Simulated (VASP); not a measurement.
# Fe in VASP: notebook, part 2 of 2

VASP 6.6.1. Earlier steps stand in the parts before.

## (3) Single point, PBEsol, collinear spin, ferromagnetic start

INCAR reads:

```
SYSTEM = Fe
  PREC = Accurate
  ENCUT = 520
  EDIFF = 1E-7
  ISMEAR = -1
  SIGMA = 0.08
  LREAL = .False.
  LASPH = .True.
  NELM = 150
  ALGO = Normal
  ISIF = 2
  LWAVE = .False.
  LCHARG = .True.
  ISPIN = 2
  MAGMOM = 2.5 2.5 2.5
  LORBIT = 11
  LMAXMIX = 4
  LDIPOL = .True.
  IDIPOL = 3
  DIPOL = 0.5 0.5 0.500
  GGA = PS
  LELF = .True.
  LVHAR = .True.
  LVACPOTAV = .True.
  NBANDS = 23
```

KPOINTS reads:

```
Automatic mesh
0
Gamma
  14 8 1
  0 0 0
```

POSCAR reads:

```
Fe
1.0
    2.4145914292      0.0000000000      0.0000000000
    0.0000000000      3.9430112925      0.0000000000
    0.0000000000      0.0000000000     18.2765000000
Fe
3
Direct
    0.3830401176      0.0000000000      0.4403597144
    1.0000001239      0.5000000000      0.5000000422
    0.6169597580      0.0000000000      0.5596402432
```

Potentials or basis: VASP PAW PBE potentials, release 64 (Fe).

Started as:

```
> cat potpaw_PBE.64/Fe/POTCAR > POTCAR
> mpirun -np 1 vasp_std > vasp.out
```

OUTCAR:

```text
SYSTEM = Fe
   PREC = Accurate
   ENCUT = 520
   EDIFF = 1E-7
   ISMEAR = -1
   LREAL = .False.
   LASPH = .True.
   NELM = 150
   ISIF = 2
   ISPIN = 2
   LORBIT = 11
   GGA = PS

 ion  position               nearest neighbor table
   1  0.383  0.000  0.440-   3 2.25   2 2.44   2 2.44   2 2.70   2 2.70   3 2.86
   2  0.000  0.500  0.500-   3 2.44   3 2.44   1 2.44   1 2.44   3 2.70   3 2.70   1 2.70   1 2.70

   3  0.617  0.000  0.560-   1 2.25   2 2.44   2 2.44   2 2.70   2 2.70   1 2.86

  LATTYP: Found a simple orthorhombic cell.
 ALAT       =     2.4145914292
 B/A-ratio  =     1.6329931618
 C/A-ratio  =     7.5691894616

  Lattice vectors:

 A1 = (   2.4145914292,   0.0000000000,   0.0000000000)
 A2 = (   0.0000000000,   3.9430112925,   0.0000000000)
 A3 = (   0.0000000000,   0.0000000000,  18.2765000000)

Analysis of symmetry for initial positions (statically):
=====================================================================
 Subroutine PRICEL returns:
 Original cell was already a primitive cell.

[... 832 lines left out ...]
      5      -3.4882      1.00000
      6      -3.2169      0.99999
[... 613 lines left out ...]
     22       7.4481      0.00000
     23       7.9337      0.00000

 [... further k-points ...]
[... 5 lines left out ...]
  --------------------------------------------------------------------------------------
  -------------------------------------------------------------------------------------
  Total       -0.9534825     -2.8148389     -0.0595624      0.0000000      0.0000000     -0.0132624
  in kB       -8.7792737    -25.9178764     -0.5484264      0.0000000      0.0000000     -0.1221145
  external PRESSURE =     -11.7485255 kB  Pullay stress =       0.0000000 kB

 VOLUME and BASIS-vectors are now :
 -----------------------------------------------------------------------------
  energy-cutoff  :      520.00
  volume of cell :      174.01
      direct lattice vectors                 reciprocal lattice vectors
     2.414591429  0.000000000  0.000000000     0.414148741  0.000000000  0.000000000
     0.000000000  3.943011293  0.000000000     0.000000000  0.253613273  0.000000000
     0.000000000  0.000000000 18.276500000     0.000000000  0.000000000  0.054715071

 POSITION                                       TOTAL-FORCE (eV/Angst)
 -----------------------------------------------------------------------------------
      0.92489      0.00000      8.04823         0.006805      0.000000      0.027116
      0.00000      1.97151      9.13825         0.000000      0.000000      0.000000
      1.48971      0.00000     10.22826        -0.006805      0.000000     -0.027116
 -----------------------------------------------------------------------------------
    total drift:                               -0.000008      0.000000     -0.000113

  FREE ENERGIE OF THE ION-ELECTRON SYSTEM (eV)
  ---------------------------------------------------
  free  energy   TOTEN  =       -23.2334748767 eV

  energy  without entropy=      -23.1663798083  energy(sigma->0) =      -23.19992734

 vacuum level on the upper side and lower side of the slab         2.098         2.098

 total charge

# of ion       s       p       d       tot
------------------------------------------
    1        0.496   0.369   6.254   7.119
    2        0.489   0.471   6.231   7.192
    3        0.496   0.369   6.254   7.119
--------------------------------------------------
tot          1.481   1.210  18.739  21.429

 magnetization (x)

# of ion       s       p       d       tot
------------------------------------------
    1        0.007   0.011   2.725   2.742
    2       -0.011  -0.039   2.460   2.410
    3        0.007   0.011   2.725   2.742
--------------------------------------------------
tot          0.002  -0.017   7.910   7.895
```

Wall time 14 min (1 thread of Oxide Virtual Turin-like, shared host); peak memory 0.42 GiB.

What came out:

```yaml
Free_energy: -23.2335 eV
Largest_force: 0.028 eV/Å
Net_moment: 8.18 μB per cell
Site_moments: Fe +2.74, +2.41 μB
Valence_electrons_inside_the_program's_atomic_spheres: Fe 7.12, 7.19
```

Forces in eV/Å, atoms in the order of the input:
```
Fe   0.007  0.000  0.027
Fe   0.000  0.000  0.000
Fe  -0.007  0.000 -0.027
```

Caveat: the PAW data sets were made with another functional, which shifts forces and pressure a little.

## (4) Single point, PBEsol, collinear spin, ferromagnetic start

INCAR reads:

```
ALGO = Normal
DIPOL = 0.5 0.5 0.500
EDIFF = 1E-6
ENCUT = 520
GGA = PS
IDIPOL = 3
ISIF = 2
ISMEAR = -1
ISPIN = 2
LASPH = T
LCHARG = T
LDIPOL = T
LELF = T
LMAXMIX = 4
LORBIT = 11
LREAL = F
LVACPOTAV = T
LVHAR = T
LWAVE = F
MAGMOM = 2.5 2.5 2.5
NBANDS = 23
NELM = 150
PREC = Accurate
SIGMA = 0.08
```

KPOINTS reads:

```
k-points
0
Gamma
  14 8 1
```

POSCAR reads:

```
Fe
1.0
    2.4145914292      0.0000000000      0.0000000000
    0.0000000000      3.9430112925      0.0000000000
    0.0000000000      0.0000000000     18.2765000000
Fe
3
Direct
    0.3832750595      0.0000000000      0.4403762444
    1.0000000709      0.5000000000      0.5000000202
    0.6167248691      0.0000000000      0.5596237352
```

Started as:

```
> cat potpaw_PBE.64/Fe/POTCAR > POTCAR
> mpirun -np 1 vasp_std > vasp.out
```

Run time: 13 min. Hardware: 1 thread of Oxide Virtual Turin-like, shared host; peak memory 0.43 GiB.

It converged, with:

| Quantity | Value |
| --- | --- |
| Free energy | -23.2335 eV |
| Largest force | 0.022 eV/Å |
| Net moment | 8.18 μB per cell |
| Site moments | Fe +2.74, +2.41 μB |
| Valence electrons inside the program's atomic spheres | Fe 7.12, 7.19 |

Forces on the atoms (eV/Å):
```
Fe   0.004  0.000  0.022
Fe   0.000  0.000  0.000
Fe  -0.004  0.000 -0.022
```

Levels at points of the mesh, in eV from the Fermi level:
Spin up:
```tsv
k point	band 14	band 15	band 16	band 17	band 18	band 19
(0.00, 0.00, 0.00)	-1.08	-0.96	-0.79	-0.33	1.30	2.74
(0.50, 0.00, 0.00)	-0.41	-0.21	1.96	2.27	4.10	5.82
(0.00, 0.50, 0.00)	-0.98	-0.93	-0.58	-0.41	0.67	1.02
(0.50, 0.50, 0.00)	-0.15	0.03	1.66	2.56	5.09	6.87
```
Spin down:
```csv
k point,band 4,band 5,band 6,band 7,band 8,band 9,band 10,band 11,band 12,band 13
"(0.00, 0.00, 0.00)",-1.53,-1.24,-0.97,-0.57,-0.51,0.18,0.75,0.77,1.48,1.66
"(0.50, 0.00, 0.00)",-1.72,-1.50,-1.21,-0.51,0.13,0.62,1.46,1.52,1.68,1.99
"(0.00, 0.50, 0.00)",-1.36,-1.13,-0.88,-0.87,-0.08,-0.07,1.04,1.33,1.50,1.53
"(0.50, 0.50, 0.00)",-1.33,-0.91,-0.90,-0.13,0.13,0.68,0.92,1.18,1.81,1.89
```

Caveat: the PAW data sets were made with another functional, which shifts forces and pressure a little.
